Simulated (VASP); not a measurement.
# As (P4/mmm) in VASP: single point with PBEsol

Aim: the single point of As with PBEsol.

All numbers are computed with VASP 6.6.1; they aren't measurements. Logs are shortened: lines on timing, memory, paths and dates and some standing lists are left out, and cuts for length are marked.

### 1 The cell of the first run

The structure is tetragonal, space group P4/mmm (No. 123). The conventional cell has a = 2.568 Å, b = 2.568 Å, c = 2.839 Å, α = 90.00°, β = 90.00°, γ = 90.00°. As (site symmetry 4/mmm) has 6 As at 2.57 to 2.84 Å within 3.4 Å.

### 2 Single point, PBEsol (strain -0.050 along x and y, +0.050 along z)

INCAR reads:

```
SYSTEM = As
PREC = Accurate ; ENCUT = 500
EDIFF = 1E-6 ; ISMEAR = 0
SIGMA = 0.15 ; LREAL = .FALSE.
LASPH = .TRUE. ; NELM = 120
ALGO = Normal ; ISIF = 2
LWAVE = .FALSE. ; LCHARG = .FALSE.
GGA = PS ; NBANDS = 8
GGA_COMPAT = .FALSE.
```

KPOINTS reads:

```
regular mesh
0
G
  18 18 18
  0 0 0
```

POSCAR reads:

```
As
1.0
    2.5684976572      0.0000000000      0.0000000000
    0.0000000000      2.5684976572      0.0000000000
    0.0000000000      0.0000000000      2.8388658316
As
1
Direct
    0.5000000000      0.5000000000      0.5000000000
```

Potentials or basis: VASP PAW PBE potentials, release 64 (As).

Command:

```
$ cat potpaw_PBE.64/As/POTCAR > POTCAR
$ mpirun -np 1 vasp_std > vasp.out
```

OUTCAR:

```text
SYSTEM = As
   PREC = Accurate
   ENCUT = 500
   EDIFF = 1E-6
   ISMEAR = 0
   LREAL = .FALSE.
   LASPH = .TRUE.
   NELM = 120
   ISIF = 2
   GGA = PS

 ion  position               nearest neighbor table
   1  0.500  0.500  0.500-

  LATTYP: Found a simple tetragonal cell.
 ALAT       =     2.5684976572
 C/A-ratio  =     1.1052631579

  Lattice vectors:

 A1 = (   2.5684976572,   0.0000000000,   0.0000000000)
 A2 = (   0.0000000000,   2.5684976572,   0.0000000000)
 A3 = (   0.0000000000,   0.0000000000,   2.8388658316)

Analysis of symmetry for initial positions (statically):
=====================================================================
 Subroutine PRICEL returns:
 Original cell was already a primitive cell.

 Routine SETGRP: Setting up the symmetry group for a
 simple tetragonal supercell.

 Subroutine GETGRP returns: Found 16 space group operations
 (whereof 16 operations were pure point group operations)
 out of a pool of 16 trial point group operations.

The static configuration has the point symmetry D_4h.

Analysis of symmetry for dynamics (positions and initial velocities):
=====================================================================
 Subroutine PRICEL returns:
 Original cell was already a primitive cell.

 Routine SETGRP: Setting up the symmetry group for a
 simple tetragonal supercell.

 Subroutine GETGRP returns: Found 16 space group operations
 (whereof 16 operations were pure point group operations)
 out of a pool of 16 trial point group operations.

The dynamic configuration has the point symmetry D_4h.

 Subroutine INISYM returns: Found 16 space group operations
 (whereof 16 operations are pure point group operations),
 and found     1 'primitive' translations

----------------------------------------------------------------------------------------

                                     Primitive cell

  volume of cell :      18.7285

  direct lattice vectors                    reciprocal lattice vectors
     2.568497657  0.000000000  0.000000000     0.389332650  0.000000000  0.000000000
     0.000000000  2.568497657  0.000000000     0.000000000  0.389332650  0.000000000
     0.000000000  0.000000000  2.838865832     0.000000000  0.000000000  0.352253350

  length of vectors
     2.568497657  2.568497657  2.838865832     0.389332650  0.389332650  0.352253350

  position of ions in fractional coordinates (direct lattice)
     0.500000000  0.500000000  0.500000000

  ion indices of the primitive-cell ions
[... 77 lines left out ...]
   NSW    =      0    number of steps for IOM
   IBRION =     -1    ionic relax: 0-MD 1-quasi-New 2-CG
   NFREE  =      0    steps in history (QN), initial steepest desc. (CG)
   ISIF   =      2    stress and relaxation
   ISYM   =      2    0-nonsym 1-usesym 2-fastsym
   POTIM  = 0.5000    time-step for ionic-motion
   TEBEG  =    0.0;   TEEND  =   0.0 temperature during run
   PSTRESS=    0.0 pullay stress
   NELECT =       5.0000    total number of electrons
   NUPDOWN=      -1.0000    fix difference up-down
   EMIN   =  10.00;   EMAX   =-10.00  energy-range for DOS
   EFERMI =   0.00;   METHOD = LEGACY
   ISMEAR =     0;   SIGMA  =   0.15  broadening in eV -4-tet -1-fermi 0-gaus
   EFERMI_NEDOS =   21; number of points for ismear=-14 and -15
   IALGO  =     38    algorithm
   IMIX   =      4    mixing-type and parameters
     AMIX     =   0.40;   BMIX     =  1.00
     AMIX_MAG =   1.60;   BMIX_MAG =  1.00
  volume/ion in A,a.u.               =      18.73       126.39
  Fermi-wavevector in a.u.,A,eV,Ry     =   1.054137  1.992030 15.118862  1.111205
  Thomas-Fermi vector in A             =   2.189286
   LORBIT       =      0    0 simple, 1 ext, 2 COOP (PROOUT), +10 PAW based schemes
   GGA     = PS    functional components
   LHFCALC =     F    Hartree Fock is set to
   AEXX    =    0.0000 exact exchange contribution
   IVDW    =     0    specifies the selected vdW correction
   LEPSILON=     F    determine dielectric tensor
   LRPA    =     F    only Hartree local field effects (RPA)
 non-spin polarized calculation
 Gauss-broadening in eV      SIGMA  =   0.15
  energy-cutoff  :      500.00
  volume of cell :       18.73
 maximum number of plane-waves:       500
 NGX is ok and might be reduce to    20

 number of electron       5.0000000 magnetization

 Free energy of the ion-electron system (eV)
  ---------------------------------------------------
  ext. energy  EPLUGINS =         0.00000000
  ---------------------------------------------------
  free energy    TOTEN  =        -4.95584217 eV

  energy without entropy =       -4.95245698  energy(sigma->0) =       -4.95414958

 E-fermi :   6.4993     XC(G=0): -10.7801

 val. band max:        6.4562179673   @ k =   0.2222   0.1667   0.2222
 cond. band min:       6.5067252157   @ k =   0.4444   0.4444   0.3889
 fundamental gap:      0.0505072483
 Fermi energy:         6.4993446486

 k-point     1 :       0.0000    0.0000    0.0000
  band No.  band energies     occupation
      1      -9.1515      2.00000
      2       8.5219      0.00000
      3      11.9882      0.00000
      4      11.9882      0.00000
      5      13.4191      0.00000
      6      15.7996      0.00000
      7      18.2629      0.00000
      8      31.2797      0.00000
[... 243 lines left out ...]
 k-point    24 :       0.3333    0.1111    0.0000
  band No.  band energies     occupation
      1      -6.5968      2.00000
      2       2.0768      2.00000
      3      10.7011      0.00000
      4      11.2159      0.00000
      5      16.0388      0.00000
      6      20.2730      0.00000
      7      21.5507      0.00000
      8      22.5023      0.00000

 [... further k-points ...]

------------------------ aborting loop because EDIFF is reached ----------------------------------------

  FORCE on cell =-STRESS in cart. coord.  units (eV):
  Direction    XX          YY          ZZ          XY          YZ          ZX
  --------------------------------------------------------------------------------------
  -------------------------------------------------------------------------------------
  Total        1.4075196      1.4075196     -0.7920881      0.0000000     -0.0000000     -0.0000000
  in kB      120.4097938    120.4097938    -67.7611629      0.0000000     -0.0000000     -0.0000000
  external PRESSURE =      57.6861416 kB  Pullay stress =       0.0000000 kB

 VOLUME and BASIS-vectors are now :
 -----------------------------------------------------------------------------
  energy-cutoff  :      500.00
  volume of cell :       18.73
      direct lattice vectors                 reciprocal lattice vectors
     2.568497657  0.000000000  0.000000000     0.389332650  0.000000000  0.000000000
     0.000000000  2.568497657  0.000000000     0.000000000  0.389332650  0.000000000
     0.000000000  0.000000000  2.838865832     0.000000000  0.000000000  0.352253350

 POSITION                                       TOTAL-FORCE (eV/Angst)
 -----------------------------------------------------------------------------------
      1.28425      1.28425      1.41943         0.000000      0.000000      0.000000
 -----------------------------------------------------------------------------------
    total drift:                                0.000000     -0.000000     -0.000000

  FREE ENERGIE OF THE ION-ELECTRON SYSTEM (eV)
  ---------------------------------------------------
  free  energy   TOTEN  =        -4.9558421728 eV

  energy  without entropy=       -4.9524569795  energy(sigma->0) =       -4.95414958
```

stdout:

```text
POSCAR found type information on POSCAR As
 POSCAR found :  1 types and       1 ions
 scaLAPACK will be used
 -----------------------------------------------------------------------------
|                                                                             |
|                                                                             |
|     You enforced a specific xc type in the INCAR file but a different       |
|     I HOPE YOU KNOW WHAT YOU ARE DOING!                                     |
|                                                                             |
 -----------------------------------------------------------------------------

 LDA part: xc-table for (Slater+PW92), standard interpolation
 POSCAR, INCAR and KPOINTS ok, starting setup
 FFT: planning ... GRIDC
 FFT: planning ... GRID_SOFT
 FFT: planning ... GRID
 WAVECAR not read
 entering main loop
```

Run time: 39 s. Hardware: 1 thread of Intel Xeon 8481C, shared host; peak memory 0.19 GiB.

Results:

```yaml
Free_energy: -4.9558 eV
Pressure: 5.8 GPa
Band_gap_on_the_k_mesh: zero (an odd number of electrons rules out a gap without spin polarisation)
```

Stress tensor (GPa, compression positive):
```
12.04  0.00  0.00
 0.00 12.04  0.00
 0.00  0.00 -6.78
```

Levels at points of the mesh, in eV from the Fermi level:
```csv
k point,band 1,band 2,band 3,band 4,band 5,band 6,band 7
"(0.00, 0.00, 0.00)",-15.65,2.02,5.49,5.49,6.92,9.30,11.76
"(0.50, 0.00, 0.00)",-11.68,-7.61,4.99,8.44,10.87,12.66,12.96
"(0.50, 0.50, 0.00)",-7.39,-4.39,-4.39,2.30,7.83,16.00,16.00
"(0.00, 0.00, 0.50)",-13.25,-7.34,7.23,7.23,11.29,15.53,15.57
"(0.50, 0.00, 0.50)",-9.15,-5.57,-3.92,2.06,10.06,17.50,18.16
"(0.50, 0.50, 0.50)",-4.49,-2.57,-2.57,-0.74,5.04,6.17,6.17
```

Caveat: the cell differs from its parent crystal (strain -0.050 along x and y, +0.050 along z); the stress differs along the axes, from -7 to 12 GPa; the PAW data sets were made with another functional, which shifts forces and pressure a little; an odd number of electrons without spin polarisation forces a metal; a magnetic or distorted state may lie lower.

The gap in the log of VASP goes by the Fermi energy; the results here count the filled bands.